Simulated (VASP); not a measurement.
# C (Cmc2_1) in VASP: further runs, part 2 of 2

VASP 6.6.1.

## (3) Relaxation of cell and atoms, PBE

Contents of INCAR:

```
SYSTEM = C
  ALGO = Normal
  EDIFF = 1E-6
  EDIFFG = -0.04
  ENCUT = 600
  GGA = PE
  IBRION = 2
  ISIF = 3
  ISMEAR = 0
  LASPH = .True.
  LCHARG = .False.
  LREAL = .False.
  LWAVE = .False.
  NELM = 60
  NSW = 90
  PREC = Accurate
  SIGMA = 0.1
```

Contents of KPOINTS:

```
k-points
0
Gamma
  8 8 2
  0 0 0
```

Contents of POSCAR:

```
C
1.0
    1.2178821200     -2.1472972500      0.0000000000
    1.2178821200      2.1472972500      0.0000000000
    0.0000000000      0.0000000000     12.0268275300
C
4
Direct
    0.9546092200      0.0453907800      0.7644568200
    0.0453907800      0.9546092200      0.2644568200
    0.7109705400      0.2890294600      0.7355431800
    0.2890294600      0.7109705400      0.2355431800
```

Potentials or basis: VASP PAW PBE potentials, release 64 (C).

The run is started by

```console
$ cat potpaw_PBE.64/C/POTCAR > POTCAR
$ mpirun -np 1 vasp_std > vasp.out
```

OUTCAR:

```text
SYSTEM = C
   EDIFF = 1E-6
   EDIFFG = -0.04
   ENCUT = 600
   GGA = PE
   IBRION = 2
   ISIF = 3
   ISMEAR = 0
   LASPH = .True.
   LREAL = .False.
   NELM = 60
   NSW = 90
   PREC = Accurate

 ion  position               nearest neighbor table
   1  0.955  0.045  0.764-   3 1.10   3 1.68   3 1.68
   2  0.045  0.955  0.264-   4 1.10   4 1.68   4 1.68
   3  0.711  0.289  0.736-   1 1.10   1 1.68   1 1.68
   4  0.289  0.711  0.236-   2 1.10   2 1.68   2 1.68

  LATTYP: Found a base centered orthorhombic cell.
 ALAT       =     2.4357642400
 B/A-ratio  =     1.7631404672
 C/A-ratio  =     4.9375991865

  Lattice vectors:

 A1 = (   1.2178821200,  -2.1472972500,   0.0000000000)
 A2 = (   1.2178821200,   2.1472972500,   0.0000000000)
 A3 = (   0.0000000000,   0.0000000000,  12.0268275300)

Analysis of symmetry for initial positions (statically):
=====================================================================
 Subroutine PRICEL returns:
 Original cell was already a primitive cell.

 Routine SETGRP: Setting up the symmetry group for a
 base centered orthorhombic supercell.

 Subroutine GETGRP returns: Found  4 space group operations
 (whereof  2 operations were pure point group operations)
 out of a pool of  8 trial point group operations.

The static configuration has the point symmetry C_1h.
 The point group associated with its full space group is C_2v.

Analysis of symmetry for dynamics (positions and initial velocities):
=====================================================================
 Subroutine PRICEL returns:
 Original cell was already a primitive cell.

 Routine SETGRP: Setting up the symmetry group for a
 base centered orthorhombic supercell.

 Subroutine GETGRP returns: Found  4 space group operations
 (whereof  2 operations were pure point group operations)
 out of a pool of  8 trial point group operations.

The dynamic configuration has the point symmetry C_1h.
 The point group associated with its full space group is C_2v.

 Subroutine INISYM returns: Found  4 space group operations
 (whereof  2 operations are pure point group operations),
 and found     1 'primitive' translations

----------------------------------------------------------------------------------------

                                     Primitive cell

  volume of cell :      62.9040
[... 149 lines left out ...]
  -------------------------------------------------------------------------------------
  Total        5.3691874     40.1584676      0.9825789      0.0000000      0.0000000      0.0000000
  in kB      136.7541896   1022.8435568     25.0264643      0.0000000      0.0000000      0.0000000
  external PRESSURE =     394.8747369 kB  Pullay stress =       0.0000000 kB
[... 95 lines left out ...]
  FREE ENERGIE OF THE ION-ELECTRON SYSTEM (eV)
  ---------------------------------------------------
  free  energy   TOTEN  =       -30.2931738944 eV

  energy  without entropy=      -30.2931738944  energy(sigma->0) =      -30.29317389

 E-fermi :  -0.5784     XC(G=0):  -6.4799

 val. band max:       -1.0318297250   @ k =   0.1250   0.1250   0.0000
 cond. band min:      -0.5579667992   @ k =   0.5000  -0.0000   0.0000
 fundamental gap:      0.4738629259
 Fermi energy:        -0.5784007066

 k-point     1 :       0.0000    0.0000    0.0000
  band No.  band energies     occupation
      1     -18.0637      2.00000
      2     -18.0630      2.00000
      3      -6.6861      2.00000
      4      -6.6448      2.00000
      5      -5.4712      2.00000
      6      -5.4712      2.00000
      7      -0.5364      0.55269
      8      -0.5358      0.54672
      9       0.3609      0.00000
     10       0.5201      0.00000
     11       2.5915      0.00000
     12       3.8900      0.00000
[... 333 lines left out ...]
      1     -16.8092      2.00000
      2     -16.8092      2.00000
      3      -8.5286      2.00000
      4      -8.5286      2.00000
      5      -5.1745      2.00000
      6      -5.1745      2.00000
      7      -2.7444      2.00000
      8      -2.7444      2.00000
      9       1.6215      0.00000
     10       1.6215      0.00000
     11       3.4786      0.00000
     12       3.4786      0.00000

 [... further k-points ...]

[... ionic steps 4 to 14 ...]

--------------------------------------- Ionic step       15  -------------------------------------------

 number of electron      16.0000000 magnetization

------------------------ aborting loop because EDIFF is reached ----------------------------------------
[... 71 lines left out ...]
--------------------------------------- Ionic step       17  -------------------------------------------

 number of electron      16.0000000 magnetization

 Free energy of the ion-electron system (eV)
  ---------------------------------------------------
  ext. energy  EPLUGINS =         0.00000000
  ---------------------------------------------------
  free energy    TOTEN  =       -36.91636809 eV

  energy without entropy =      -36.91636809  energy(sigma->0) =      -36.91636809

 E-fermi :   0.5330     XC(G=0):  -7.1201

 val. band max:        0.0701448576   @ k =   0.3750   0.3750   0.0000
 cond. band min:       2.0259368285   @ k =   0.3750   0.3750   0.0000
 fundamental gap:      1.9557919708
 Fermi energy:         0.5329537786

 k-point     1 :       0.0000    0.0000    0.0000
  band No.  band energies     occupation
      1     -18.4375      2.00000
      2     -18.4362      2.00000
      3      -6.5593      2.00000
      4      -6.5052      2.00000
      5      -1.9646      2.00000
      6      -1.9645      2.00000
      7      -1.9635      2.00000
      8      -1.9634      2.00000
      9       3.7617      0.00000
     10       5.3250      0.00000
     11       7.0820      0.00000
     12       9.3919      0.00000
[... 376 lines left out ...]
  FREE ENERGIE OF THE ION-ELECTRON SYSTEM (eV)
  ---------------------------------------------------
  free  energy   TOTEN  =       -36.9163680931 eV

  energy  without entropy=      -36.9163680931  energy(sigma->0) =      -36.91636809

 reached required accuracy - stopping structural energy minimisation
```

CONTCAR:

```text
C
   1.00000000000000
     1.2334517624790664   -2.1353143670470591    0.0000000000000000
     1.2334517624790664    2.1353143670470591    0.0000000000000000
     0.0000000000000000    0.0000000000000000   11.2678622129508721
  C
     4
Direct
     0.1661266533646937    0.8338733466353064    0.7500137252629877
     0.8338733466353064    0.1661266533646937    0.2500137252629875
     0.4994530315589592    0.5005469684410406    0.7499862747370123
     0.5005469684410406    0.4994530315589592    0.2499862747370124

  0.00000000E+00  0.00000000E+00  0.00000000E+00
  0.00000000E+00  0.00000000E+00  0.00000000E+00
  0.00000000E+00  0.00000000E+00  0.00000000E+00
  0.00000000E+00  0.00000000E+00  0.00000000E+00
```

Run time: 11 min. Hardware: 1 thread of AMD EPYC 7R13, shared host; peak memory 0.2 GiB.

What came out:

```yaml
Free_energy: -36.9164 eV
Relaxed_cell: a = 2.466 Å, b = 2.466 Å, c = 11.268 Å, α = 90.00°, β = 90.00°, γ = 119.97°
Space_group_after_relaxing_to_0.1_Å: P6_3/mmc (No. 194)
Pressure_after_relaxing: 0.0 GPa
Largest_force_after_relaxing: 0.009 eV/Å
```

Forces on the atoms (eV/Å):
```
C    0.000  0.007 -0.005
C    0.000 -0.007 -0.005
C    0.000 -0.007  0.005
C    0.000  0.007  0.005
```

Stress tensor (GPa, compression positive):
```
 0.02  0.00  0.00
 0.00  0.29  0.00
 0.00  0.00 -0.23
```

Final structure:
```xyz
4
Lattice="1.2335 -2.1353 0.0000 1.2335 2.1353 0.0000 0.0000 0.0000 11.2679" Properties=species:S:1:pos:R:3 pbc="T T T"
C     1.2335    1.4258    8.4511
C     1.2335   -1.4258    2.8171
C     1.2335    0.0023    8.4507
C     1.2335   -0.0023    2.8168
```

Caveat: the relaxation moved the vacuum too, so the length across it says nothing of the material; this functional lacks dispersion, which binds layers or chains, so the pressure and a relaxed spacing across them are unreliable.

## (4) Single point, PBE, collinear spin

Contents of INCAR:

```
ALGO = Normal
EDIFF = 1E-6
ENCUT = 520
GGA = PE
ISIF = 2
ISMEAR = 0
ISPIN = 2
LASPH = True
LCHARG = True
LELF = True
LORBIT = 11
LREAL = False
LVHAR = True
LWAVE = False
MAGMOM = 1 1 1 1
NBANDS = 20
NELM = 150
PREC = Accurate
SIGMA = 0.1
```

Contents of KPOINTS:

```
k-points
0
Gamma
  8 8 2
```

POSCAR is that of step 3.

The run is started by

```console
$ cat potpaw_PBE.64/C/POTCAR > POTCAR
$ mpirun -np 1 vasp_std > vasp.out
```

It took 3.7 min on 1 thread of AMD EPYC 7R13, shared host; peak memory 0.22 GiB.

It converged, with:

- Free energy: -26.4073 eV
- Pressure: 39.7 GPa
- Largest force: 28.466 eV/Å
- Band gap on the k mesh: zero (filled and empty bands overlap)
- Net moment: 0.00 μB per cell
- Valence electrons inside the program's atomic spheres: C 2.82

Forces in eV/Å, atoms in the order of the input:
```
C     0.000 -28.423   1.570
C     0.000  28.423   1.570
C     0.000  28.423  -1.570
C     0.000 -28.423  -1.570
```

Stress tensor (GPa, compression positive):
```
 13.85   0.00   0.00
  0.00 102.59   0.00
  0.00   0.00   2.67
```

Levels at points of the mesh, in eV from the Fermi level:
Spin up:
```csv
k point,band 6,band 7,band 8,band 9,band 10,band 11
"(0.00, 0.00, 0.00)",-6.40,1.59,1.65,1.65,3.31,3.31
"(0.50, 0.00, 0.00)",-5.64,-4.20,-4.20,2.47,2.50,2.75
"(0.50, 0.50, 0.00)",-4.69,-2.90,-2.90,-0.79,-0.77,9.02
"(0.00, 0.00, 0.50)",-6.40,1.65,1.65,2.07,2.07,3.31
"(0.50, 0.00, 0.50)",-5.64,-4.20,-4.20,2.49,2.49,2.75
"(0.50, 0.50, 0.50)",-4.69,-2.90,-2.90,-0.78,-0.78,9.04
```
Spin down:
```
           k point  band 4  band 5  band 6  band 7  band 8  band 9  band 10  band 11  band 12  band 13
(0.00, 0.00, 0.00)   -8.19   -6.40   -6.40    1.59    1.65    1.65     3.31     3.31     3.38     3.43
(0.50, 0.00, 0.00)  -11.85   -5.64   -5.64   -4.20   -4.20    2.47     2.50     2.75     2.75     9.44
(0.50, 0.50, 0.00)  -12.76   -4.69   -4.69   -2.90   -2.90   -0.79    -0.77     9.02     9.04     9.52
(0.00, 0.00, 0.50)   -8.21   -6.40   -6.40    1.65    1.65    2.06     2.06     3.31     3.31     5.38
(0.50, 0.00, 0.50)  -11.85   -5.64   -5.64   -4.20   -4.20    2.49     2.49     2.75     2.75     9.70
(0.50, 0.50, 0.50)  -12.76   -4.69   -4.69   -2.90   -2.90   -0.78    -0.78     9.04     9.04     9.78
```

Caveat: the k points lie up to 0.37 Å⁻¹ apart, too coarse for converged energies and pressures of a metal; this functional lacks dispersion, which binds layers or chains, so the pressure and a relaxed spacing across them are unreliable; forces of over 1 eV/Å act on the atoms, so gaps and moduli don't describe the material at rest.

## (5) Overview

```tsv
task	spin	cell	cutoff (eV)	gap on the mesh (eV)	pressure (GPa)	largest force (eV/Å)
single point	off	as given	520	none	39.7	28.47
relaxation of cell and atoms	off	relaxed	600	-	0.0	0.01
single point	collinear	as given	520	none	39.7	28.47
```

Alike in all rows: level PBE; potentials or basis VASP PAW PBE potentials, release 64 (C); k mesh 8 × 8 × 2; smearing gaussian 0.1 eV.

Caveats: some runs use coarse meshes; this functional lacks dispersion, which binds layers or chains, so the pressure and a relaxed spacing across them are unreliable; forces of over 1 eV/Å act on the atoms, so gaps and moduli don't describe the material at rest (at least some runs); the relaxation moved the vacuum too, so the length across it says nothing of the material (at least some runs).

Absolute energies hang on the potentials; compare differences alone.

The gap in the log of VASP goes by the Fermi energy; the results here count the filled bands.